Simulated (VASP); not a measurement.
**LiSi16 (a cell with a defect): single point with LDA**

The system is LiSi16 (a cell with a defect).

```
CELL_PARAMETERS angstrom
0.00000 5.43000 5.43000
5.43000 0.00000 5.43000
5.43000 5.43000 0.00000
ATOMIC_POSITIONS crystal
Si 0.99664 0.00707 0.00020
Si 0.11543 0.14332 0.12118
Si 0.98610 0.00555 0.50552
Si 0.11942 0.12568 0.62565
Si 0.00373 0.50975 0.00972
Si 0.12905 0.63232 0.13229
Si 0.99664 0.50023 0.50704
Si 0.11543 0.62122 0.64329
Si 0.49984 0.00565 0.99158
Si 0.62209 0.12562 0.12308
Si 0.49175 0.99528 0.49525
Si 0.61445 0.11999 0.61996
Si 0.50359 0.50012 0.00009
Si 0.63777 0.62109 0.12105
Si 0.49984 0.49161 0.50561
Si 0.62209 0.62312 0.62559
Li 0.27798 0.78375 0.28372
```

- Program: VASP 6.6.1
- Task: single point
- Functional: LDA
- Potentials or basis: VASP PAW LDA potentials, release 64 (Si, Li_sv)
- Cutoff: 520 eV
- k mesh: 2 × 2 × 2
- Occupations: gaussian, width 0.05 eV
- Spin: collinear spin, zero start
- Starting moments: [0.0, 0.0, 0.0, 0.0, 0.0, 0.0, 0.0, 0.0, 0.0, 0.0, 0.0, 0.0, 0.0, 0.0, 0.0, 0.0, 0.0] μB

```
Largest force                                         : 0.613 eV/Å
Net moment                                            : 0.00 μB per cell
Valence electrons inside the program's atomic spheres : Si 1.70, 1.72, 1.71 (each value once); Li 2.16
```

Forces on the atoms (eV/Å):
```
Si   0.022  0.007  0.015
Si   0.034  0.007  0.044
Si   0.003  0.034  0.034
Si   0.014  0.030  0.030
Si  -0.012  0.024  0.024
Si   0.025  0.010  0.010
Si   0.022  0.015  0.007
Si   0.034  0.044  0.007
Si   0.029  0.045  0.001
Si   0.028  0.021  0.011
Si   0.039  0.026  0.026
Si   0.027  0.034  0.034
Si   0.015  0.023  0.023
Si   0.024  0.020  0.020
Si   0.029  0.001  0.045
Si   0.028  0.011  0.021
Li  -0.358 -0.352 -0.352
```

Levels at points of the mesh, in eV from the Fermi level:
Spin up:
| k point | band 31 | band 32 | band 33 | band 34 | band 35 | band 36 |
| --- | --- | --- | --- | --- | --- | --- |
| (0.00, 0.00, 0.00) | -0.63 | -0.58 | -0.58 | -0.28 | -0.07 | -0.07 |
| (0.50, 0.00, 0.00) | -1.40 | -1.35 | -1.32 | 0.47 | 0.58 | 0.76 |
| (0.00, 0.50, 0.00) | -1.40 | -1.36 | -1.32 | 0.46 | 0.58 | 0.77 |
| (0.50, 0.50, 0.50) | -1.38 | -1.32 | -1.31 | 0.59 | 0.60 | 0.60 |
| (0.50, 0.50, 0.00) | -1.98 | -1.90 | -1.85 | 0.32 | 0.43 | 1.49 |
| (0.00, 0.50, 0.50) | -1.98 | -1.90 | -1.85 | 0.33 | 0.43 | 1.49 |
Spin down:
```tsv
k point	band 29	band 30	band 31	band 32	band 33	band 34	band 35	band 36	band 37	band 38
(0.00, 0.00, 0.00)	-1.74	-1.65	-0.63	-0.58	-0.58	-0.28	-0.07	-0.07	0.00	0.00
(0.50, 0.00, 0.00)	-2.71	-1.41	-1.40	-1.35	-1.32	0.47	0.58	0.76	0.79	0.87
(0.00, 0.50, 0.00)	-2.71	-1.41	-1.40	-1.36	-1.32	0.46	0.58	0.77	0.79	0.86
(0.50, 0.50, 0.50)	-2.62	-1.38	-1.38	-1.32	-1.31	0.59	0.60	0.60	0.95	0.96
(0.50, 0.50, 0.00)	-2.46	-1.98	-1.98	-1.90	-1.85	0.32	0.43	1.49	1.59	1.69
(0.00, 0.50, 0.50)	-2.46	-1.98	-1.98	-1.90	-1.85	0.33	0.43	1.49	1.59	1.69
```

It took 5.9 min on 1 thread of Oxide Virtual Turin-like Processor, with other jobs on the host, peak memory 0.42 GiB.

Caveat: the k points lie up to 0.50 Å⁻¹ apart; no moment was typed at the start, so none could form.
